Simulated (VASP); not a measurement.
# Sn (Cmmm) in VASP: single point with LDA

Aim: the single point of Sn with LDA.

Everything below comes from runs of VASP 6.6.1. Logs are shortened: lines on timing, memory, paths and dates and some standing lists are left out, and cuts for length are marked.

## 1. The cell of the first run

It takes space group Cmmm (No. 65, orthorhombic). Conventional cell: a = 6.702 Å, b = 6.725 Å, c = 3.102 Å, α = 90.00°, β = 90.00°, γ = 90.00°. Within 4.1 Å of Sn (site symmetry mmm) lie 2 Sn at 3.10 Å.

## 2. Single point, LDA

Contents of INCAR:

```
SYSTEM = Sn
ALGO = Normal
EDIFF = 1E-6
ENCUT = 500
GGA = CA
GGA_COMPAT = .FALSE.
ISIF = 2
ISMEAR = 1
LASPH = .TRUE.
LCHARG = .FALSE.
LREAL = .FALSE.
LWAVE = .FALSE.
NBANDS = 13
NELM = 120
PREC = Accurate
SIGMA = 0.1
```

Contents of KPOINTS:

```
k-points
0
G
  4 4 6
  0 0 0
```

Contents of POSCAR:

```
Sn
1.0
    3.3507900000     -3.3622700000      0.0000000000
    3.3507900000      3.3622700000      0.0000000000
    0.0000000000      0.0000000000      3.1021300000
Sn
1
Direct
    0.0000000000      0.0000000000      0.0000000000
```

Potentials or basis: VASP PAW LDA potentials, release 64 (Sn_d).

The run is started by

```console
cat potpaw_LDA.64/Sn_d/POTCAR > POTCAR
mpirun -np 1 vasp_std > vasp.out
```

OUTCAR:

```text
SYSTEM = Sn
   EDIFF = 1E-6
   ENCUT = 500
   GGA = CA
   ISIF = 2
   ISMEAR = 1
   LASPH = .TRUE.
   LREAL = .FALSE.
   NELM = 120
   PREC = Accurate

 ion  position               nearest neighbor table
   1  0.000  0.000  0.000-

  LATTYP: Found a base centered orthorhombic cell.
 ALAT       =     6.7015800000
 B/A-ratio  =     1.0034260577
 C/A-ratio  =     0.4628953172

  Lattice vectors:

 A1 = (   3.3507900000,  -3.3622700000,   0.0000000000)
 A2 = (   3.3507900000,   3.3622700000,   0.0000000000)
 A3 = (   0.0000000000,   0.0000000000,   3.1021300000)

Analysis of symmetry for initial positions (statically):
=====================================================================
 Subroutine PRICEL returns:
 Original cell was already a primitive cell.

 Routine SETGRP: Setting up the symmetry group for a
 base centered orthorhombic supercell.

 Subroutine GETGRP returns: Found  8 space group operations
 (whereof  8 operations were pure point group operations)
 out of a pool of  8 trial point group operations.

The static configuration has the point symmetry D_2h.

Analysis of symmetry for dynamics (positions and initial velocities):
=====================================================================
 Subroutine PRICEL returns:
 Original cell was already a primitive cell.

 Routine SETGRP: Setting up the symmetry group for a
 base centered orthorhombic supercell.

 Subroutine GETGRP returns: Found  8 space group operations
 (whereof  8 operations were pure point group operations)
 out of a pool of  8 trial point group operations.

The dynamic configuration has the point symmetry D_2h.

 Subroutine INISYM returns: Found  8 space group operations
 (whereof  8 operations are pure point group operations),
 and found     1 'primitive' translations

----------------------------------------------------------------------------------------

                                     Primitive cell

  volume of cell :      69.8988

  direct lattice vectors                    reciprocal lattice vectors
     3.350790000 -3.362270000  0.000000000     0.149218542 -0.148709057  0.000000000
     3.350790000  3.362270000  0.000000000     0.149218542  0.148709057  0.000000000
     0.000000000  0.000000000  3.102130000     0.000000000  0.000000000  0.322359153

  length of vectors
     4.746857189  4.746857189  3.102130000     0.210666934  0.210666934  0.322359153

  position of ions in fractional coordinates (direct lattice)
     0.000000000  0.000000000  0.000000000

  ion indices of the primitive-cell ions
   primitive index   ion index
                 1           1

----------------------------------------------------------------------------------------

 KPOINTS: k-points

Automatic generation of k-mesh.
 Grid dimensions read from file:
 generate k-points for:    4    4    6

 Generating k-lattice:

  Cartesian coordinates                     Fractional coordinates (reciprocal lattice)
     0.037304636 -0.037177264  0.000000000     0.250000000  0.000000000  0.000000000
     0.037304636  0.037177264  0.000000000     0.000000000  0.250000000  0.000000000
     0.000000000  0.000000000  0.053726526     0.000000000  0.000000000  0.166666667

  Length of vectors
     0.052666733  0.052666733  0.053726526

  Shift w.r.t. Gamma in fractional coordinates (k-lattice)
     0.000000000  0.000000000  0.000000000

 Subroutine IBZKPT returns following result:
 ===========================================

 Found     28 irreducible k-points:

 Following reciprocal coordinates:
            Coordinates               Weight
  0.000000  0.000000  0.000000      1.000000
  0.250000 -0.000000  0.000000      4.000000
  0.500000 -0.000000  0.000000      2.000000
  0.250000  0.250000  0.000000      2.000000
  0.500000  0.250000  0.000000      4.000000
 -0.250000  0.250000  0.000000      2.000000
[... 16 lines left out ...]
  0.250000 -0.000000  0.500000      4.000000
  0.500000 -0.000000  0.500000      2.000000
 [... further k-points ...]
   k-points           NKPTS =     28   k-points in BZ     NKDIM =     28   number of bands    NBANDS=     13
   number of dos      NEDOS =    301   number of ions     NIONS =      1
   total plane-waves  NPLWV =  31104
   dimension x,y,z NGX =    36 NGY =   36 NGZ =   24
   dimension x,y,z NGXF=    72 NGYF=   72 NGZF=   48
   ions per type =               1
   NGX,Y,Z   is equivalent  to a cutoff of  12.61, 12.61, 12.86 a.u.
   NGXF,Y,Z  is equivalent  to a cutoff of  25.22, 25.22, 25.72 a.u.
 SYSTEM =  Sn
   PREC   = accura    normal or accurate (medium, high low for compatibility)
   ISTART =      0    job   : 0-new  1-cont  2-samecut
   ICHARG =      2    charge: 1-file 2-atom 10-const
   ISPIN  =      1    spin polarized calculation?
   LNONCOLLINEAR =      F non collinear calculations
   LSORBIT =      F    spin-orbit coupling
   LASPH  =      T    aspherical Exc in radial PAW
   ENCUT  =  500.0 eV  36.75 Ry    6.06 a.u.   8.65  8.65  5.66*2*pi/ulx,y,z
   NELM   =    120;   NELMIN=  2; NELMDL= -5     # of ELM steps
   EDIFF  = 0.1E-05   stopping-criterion for ELM
   LREAL  =      F    real-space projection
   EDIFFG = 0.1E-04   stopping-criterion for IOM
   NSW    =      0    number of steps for IOM
   IBRION =     -1    ionic relax: 0-MD 1-quasi-New 2-CG
   NFREE  =      0    steps in history (QN), initial steepest desc. (CG)
   ISIF   =      2    stress and relaxation
   ISYM   =      2    0-nonsym 1-usesym 2-fastsym
   POTIM  = 0.5000    time-step for ionic-motion
   TEBEG  =    0.0;   TEEND  =   0.0 temperature during run
   PSTRESS=    0.0 pullay stress
   NELECT =      14.0000    total number of electrons
   NUPDOWN=      -1.0000    fix difference up-down
   EMIN   =  10.00;   EMAX   =-10.00  energy-range for DOS
   EFERMI =   0.00;   METHOD = LEGACY
   ISMEAR =     1;   SIGMA  =   0.10  broadening in eV -4-tet -1-fermi 0-gaus
   EFERMI_NEDOS =   21; number of points for ismear=-14 and -15
   IALGO  =     38    algorithm
   IMIX   =      4    mixing-type and parameters
     AMIX     =   0.40;   BMIX     =  1.00
     AMIX_MAG =   1.60;   BMIX_MAG =  1.00
  volume/ion in A,a.u.               =      69.90       471.70
  Fermi-wavevector in a.u.,A,eV,Ry     =   0.957843  1.810060 12.482840  0.917463
  Thomas-Fermi vector in A             =   2.086897
   LORBIT       =      0    0 simple, 1 ext, 2 COOP (PROOUT), +10 PAW based schemes
   GGA     = CA    functional components
   LHFCALC =     F    Hartree Fock is set to
   AEXX    =    0.0000 exact exchange contribution
   IVDW    =     0    specifies the selected vdW correction
   LEPSILON=     F    determine dielectric tensor
   LRPA    =     F    only Hartree local field effects (RPA)
 non-spin polarized calculation
 Methfessel and Paxton  Order N= 1 SIGMA  =   0.10
  energy-cutoff  :      500.00
  volume of cell :       69.90
 maximum number of plane-waves:      1811
 NGX is ok and might be reduce to    36
   NGX = 17   NGY = 17   NGZ = 11

 number of electron      13.9999994 magnetization

 Free energy of the ion-electron system (eV)
  ---------------------------------------------------
  ext. energy  EPLUGINS =         0.00000000
  ---------------------------------------------------
  free energy    TOTEN  =        -2.75229208 eV

  energy without entropy =       -2.75029362  energy(sigma->0) =       -2.75162593

 E-fermi :   0.3146     XC(G=0):  -6.5837

 val. band max:        0.2833209396   @ k =   0.5000   0.2500   0.1667
 cond. band min:       0.3518541803   @ k =   0.5000  -0.0000   0.3333
 fundamental gap:      0.0685332407
 Fermi energy:         0.3146354261

 k-point     1 :       0.0000    0.0000    0.0000
  band No.  band energies     occupation
      1     -21.4689      2.00000
      2     -21.3283      2.00000
      3     -21.3261      2.00000
      4     -21.2490      2.00000
      5     -21.2487      2.00000
      6      -7.7913      2.00000
      7       0.6507     -0.00002
      8       0.6553     -0.00002
      9       3.5580      0.00000
     10       5.1373      0.00000
     11       7.5750      0.00000
     12      10.3794      0.00000
     13      10.6648      0.00000

 k-point     2 :       0.2500   -0.0000    0.0000
  band No.  band energies     occupation
      1     -21.4686      2.00000
      2     -21.3270      2.00000
      3     -21.3264      2.00000
      4     -21.2491      2.00000
      5     -21.2488      2.00000
      6      -7.6835      2.00000
      7      -0.5269      2.00000
      8       0.7748     -0.00000
      9       4.4587      0.00000
     10       6.5654      0.00000
     11       7.6655      0.00000
     12       8.1499      0.00000
     13       8.8895      0.00000

 k-point     3 :       0.5000   -0.0000    0.0000
  band No.  band energies     occupation
      1     -21.4683      2.00000
      2     -21.3268      2.00000
      3     -21.3258      2.00000
      4     -21.2493      2.00000
      5     -21.2488      2.00000
      6      -7.5656      2.00000
      7      -1.2965      2.00000
      8       0.9085     -0.00000
      9       5.1186      0.00000
     10       6.8232      0.00000
     11       7.2473      0.00000
     12       7.7616      0.00000
     13      10.7939      0.00000
[... 305 lines left out ...]
 k-point    23 :       0.2500   -0.0000    0.5000
  band No.  band energies     occupation
      1     -21.3502      2.00000
      2     -21.3496      2.00000
      3     -21.3163      2.00000
      4     -21.3160      2.00000
      5     -21.1654      2.00000
      6      -4.6034      2.00000
      7      -2.0898      2.00000
      8       2.1727     -0.00000
      9       3.2438      0.00000
     10       5.4889      0.00000
     11       7.9986      0.00000
     12       8.1785      0.00000
     13       8.4384      0.00000

 k-point    24 :       0.5000   -0.0000    0.5000
  band No.  band energies     occupation
      1     -21.3507      2.00000
      2     -21.3495      2.00000
      3     -21.3163      2.00000
      4     -21.3153      2.00000
      5     -21.1649      2.00000
      6      -4.4826      2.00000
      7      -1.9731      2.00000
      8       1.4634     -0.00000
      9       3.3522      0.00000
     10       4.6584      0.00000
     11       8.3104      0.00000
     12       8.7788      0.00000
     13       8.8344      0.00000

 [... further k-points ...]

------------------------ aborting loop because EDIFF is reached ----------------------------------------

  FORCE on cell =-STRESS in cart. coord.  units (eV):
  Direction    XX          YY          ZZ          XY          YZ          ZX
  --------------------------------------------------------------------------------------
  -------------------------------------------------------------------------------------
  Total       -1.1070507     -1.1149622     -3.4083145     -0.0000000      0.0000000      0.0000000
  in kB      -25.3751316    -25.5564736    -78.1232772     -0.0000000      0.0000000      0.0000000
  external PRESSURE =     -43.0182942 kB  Pullay stress =       0.0000000 kB

 VOLUME and BASIS-vectors are now :
 -----------------------------------------------------------------------------
  energy-cutoff  :      500.00
  volume of cell :       69.90
      direct lattice vectors                 reciprocal lattice vectors
     3.350790000 -3.362270000  0.000000000     0.149218542 -0.148709057  0.000000000
     3.350790000  3.362270000  0.000000000     0.149218542  0.148709057  0.000000000
     0.000000000  0.000000000  3.102130000     0.000000000  0.000000000  0.322359153

 POSITION                                       TOTAL-FORCE (eV/Angst)
 -----------------------------------------------------------------------------------
      0.00000      0.00000      0.00000         0.000000     -0.000000      0.000000
 -----------------------------------------------------------------------------------
    total drift:                                0.000000     -0.000000     -0.000000

  FREE ENERGIE OF THE ION-ELECTRON SYSTEM (eV)
  ---------------------------------------------------
  free  energy   TOTEN  =        -2.7522920805 eV

  energy  without entropy=       -2.7502936223  energy(sigma->0) =       -2.75162593
```

Run time: 10 s. Hardware: 1 thread of Intel Xeon 6975P-C, shared host; peak memory 0.16 GiB.

What came out:

```yaml
Free_energy: -2.7523 eV
Pressure: -4.3 GPa
Band_gap_on_the_k_mesh: zero (band 7 reaches 1.08 eV, above the bottom of band 8 at -0.88 eV)
```

Levels at points of the mesh, in eV from the Fermi level:
| k point | band 3 | band 4 | band 5 | band 6 | band 7 | band 8 | band 9 | band 10 | band 11 | band 12 |
| --- | --- | --- | --- | --- | --- | --- | --- | --- | --- | --- |
| (0.00, 0.00, 0.00) | -21.64 | -21.56 | -21.56 | -8.11 | 0.34 | 0.34 | 3.24 | 4.82 | 7.26 | 10.06 |
| (0.50, 0.00, 0.00) | -21.64 | -21.56 | -21.56 | -7.88 | -1.61 | 0.59 | 4.80 | 6.51 | 6.93 | 7.45 |
| (0.50, 0.50, 0.00) | -21.64 | -21.56 | -21.56 | -7.67 | -1.20 | -1.19 | 3.28 | 7.62 | 10.25 | 10.27 |
| (0.00, 0.00, 0.50) | -21.63 | -21.63 | -21.48 | -5.03 | -2.51 | 2.83 | 2.83 | 6.88 | 7.15 | 7.45 |
| (0.50, 0.00, 0.50) | -21.63 | -21.63 | -21.48 | -4.80 | -2.29 | 1.15 | 3.04 | 4.34 | 8.00 | 8.46 |
| (0.50, 0.50, 0.50) | -21.63 | -21.63 | -21.48 | -4.58 | -2.09 | 1.47 | 1.48 | 5.09 | 5.11 | 6.82 |

Caveat: spin-orbit coupling is left out, which moves the levels of the heavy elements.
